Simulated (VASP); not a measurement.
Runs of VASP 6.6.1 on Al. The structure is that of space group Fm-3m (No. 225), or close to it. The cells are those of the table. 

```tsv
level	cell	k mesh	grid for exact exchange (PRECFOCK)	share of exact exchange	screening parameter	gap on the mesh (eV)	pressure (GPa)
r2SCAN	a = 2.839, b = 2.840, c = 2.869 Å, angles 60.2, 62.2, 59.5°, 1 atom	15 × 16 × 15	-	-	-	none	-3.4
PBEsol-based screened hybrid with 25 % exact exchange	a = 2.851, b = 2.819 Å, angles 60.3, 59.2, 60.3°, 1 atom	6 × 6 × 6	Normal	0.25	0.207 1/Å	none	0.1
r2SCAN	a = 2.839, b = 2.840, c = 2.869 Å, angles 60.2, 62.2, 59.5°, 1 atom	13 × 13 × 12	-	-	-	none	(a)
PBE-based screened hybrid with 25 % exact exchange	a = 2.865, b = 2.833 Å, angles 60.4, 59.3, 60.4°, 1 atom	6 × 6 × 6	Normal	0.25	0.3 1/Å	none	0.1
```

Alike in all rows: task single point; potentials or basis VASP PAW PBE potentials, release 64 (Al); no spin polarisation; cutoff (eV) 520; smearing fermi-dirac 0.05 eV.

Q: Estimate the missing entries.

A: (a) -3.5.

Caveats: some runs use coarse meshes; the PAW data sets were made with another functional, which shifts forces and pressure a little; the cell stands under tension (at least some runs).

A gap of «none» marks levels without a gap at the run's occupations.

Timing: 4 timed runs behind this took 3.8 to 6 min of wall time each, on one MPI rank of Intel Xeon Platinum 8488C (Sapphire Rapids). Launch command: `mpirun -np 1 vasp_std > vasp.out`. The hosts were shared with other jobs, which can slow a run.
